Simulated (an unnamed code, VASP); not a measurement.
**One calculation of MnO, two programs**

Contents of INCAR:

```
SYSTEM = MnO
ALGO = Normal
EDIFF = 1E-6
ENCUT = 520
GGA = PE
ISIF = 2
ISMEAR = 0
ISPIN = 2
LASPH = .True.
LCHARG = .True.
LDAU = .True.
LDAUJ = 0 0
LDAUL = 2 -1
LDAUPRINT = 1
LDAUTYPE = 2
LDAUU = 3.9 0
LELF = .True.
LMAXMIX = 4
LORBIT = 11
LREAL = .False.
LVHAR = .True.
LWAVE = .False.
MAGMOM = 4.54 4.54 0.12 0.12
NBANDS = 31
NELM = 150
PREC = Accurate
SIGMA = 0.1
```

The input KPOINTS:

```
k-points
0
Gamma
  15 15 8
  0 0 0
```

Contents of POSCAR:

```
MnO
1.0
    3.4791813230      0.0000000000      0.0000000000
   -1.7395906615      3.0130594101      0.0000000000
    0.0000000000      0.0000000000      5.4724156219
Mn O
2 2
Direct
    0.3333333333      0.6666666667     -0.0000594681
    0.6666666667      0.3333333333      0.4999405319
    0.3333333333      0.6666666667      0.3864894681
    0.6666666667      0.3333333333      0.8864894681
```

Input for the unnamed code:

```yaml
crystal:
  lattice:
    - [3.479181323, 0.0, 0.0]
    - [-1.7395906615, 3.0130594101, 0.0]
    - [0.0, 0.0, 5.4724156219]
  atoms:
    - { symbol: Mn, position: [0.3333333333, 0.6666666667, -5.94681e-05], spin: 4.54 }
    - { symbol: Mn, position: [0.6666666667, 0.3333333333, 0.4999405319], spin: 4.54 }
    - { symbol: O, position: [0.3333333333, 0.6666666667, 0.3864894681], spin: 0.12 }
    - { symbol: O, position: [0.6666666667, 0.3333333333, 0.8864894681], spin: 0.12 }
basis:
  ecutwfc: 420
kpoints:
  mp_grid: { grid: [15, 15, 8] }
  band_path:
    path:
      - [[0.0, 0.0, 0.0], [0.5, 0.0, 0.0], [0.33333333, 0.33333333, 0.0], [0.0, 0.0, 0.0], [0.0, 0.0, 0.5], [0.5, 0.0, 0.5], [0.33333333, 0.33333333, 0.5], [0.0, 0.0, 0.5]]
      - [[0.5, 0.0, 0.5], [0.5, 0.0, 0.0]]
      - [[0.33333333, 0.33333333, 0.5], [0.33333333, 0.33333333, 0.0]]
    npoints: 14
hamiltonian:
  xc: pbe
  hubbard: { sites: [{ species: Mn, l: d, u_eff: 3.9 }] }
scf:
  occupations: { method: gaussian, width: 0.1 }
  n_extra_bands: 10
output:
  forces: true
  stress: true
  eigenvalues: true
  populations: true
  dos: { projected: true, de: 0.02, nscf_kmesh: { grid: [23, 23, 12] } }
  bader: true
  write_density: true
  write_potential: true
  elf: true
  volumetric_format: npy
magnetization:
  spin_polarized: true
checkpoint:
  read: start.run
  write: ck
  compress: false
  write_wavefunctions: false
  write_every: 100000
```

Alike in both runs: task single point; functional PBE; k mesh 15 × 15 × 8; occupations gaussian, width 0.1 eV; collinear spin; Hubbard terms Mn d U = 3.9 eV.

```csv
,VASP,unnamed code
version,VASP 6.6.1,unnamed code
potentials or method,"VASP PAW PBE potentials, release 64 (Mn_pv, O)","scalar-relativistic, plane waves, PAW"
plane-wave cutoff (eV),520,420
valence electrons in the cell,38,42
```

```tsv
	VASP	unnamed code	unnamed code less VASP
gap on the k mesh at the Fermi level (eV)	none	none	-
pressure (GPa)	-0.2	0.0	+0.19
traceless stress, the component that is largest in VASP (GPa)	-0.13	0.00	+0.131
rms of the force components (eV/Å)	0.010	0.001	-0.0086
net moment per atom (μB)	2.50	2.50	0.000
size of the moment on the site where the two differ most (μB)	4.61	4.13	-0.479
```

Site moments also hang on the region over which each program counts them. The programs project onto different local orbitals, so the same U acts differently, and such runs can settle in different states. Atom by atom the forces differ by 0.009 eV/Å (rms over components). A gap of «none» marks a metal or a gap that the smearing closes. VASP's potentials hold 38 valence electrons a cell and the unnamed code's 42, so a difference there can come from the potentials and not from the codes. The unnamed code's warnings: filled band counts differ across k points, saved state not lowest, stability check not made.

Time and hardware:

|  | unnamed code | VASP |
| --- | --- | --- |
| wall time | 188 s | not given |
| run on | 1 thread | 1 core |
| processor | Arm Neoverse V1 | AMD EPYC 7R13 |
| launch command | `dft run input.yaml --threads 1 --pin off --max-ram 2560MiB --backend cpu --events-out ev --progress --plain --runs-dir out` | `mpirun -np 1 vasp_std > vasp.out` |

Each run was timed once on a shared host, so it is rough. A run may also have computed things that aren't shown. The unnamed code was a development build.
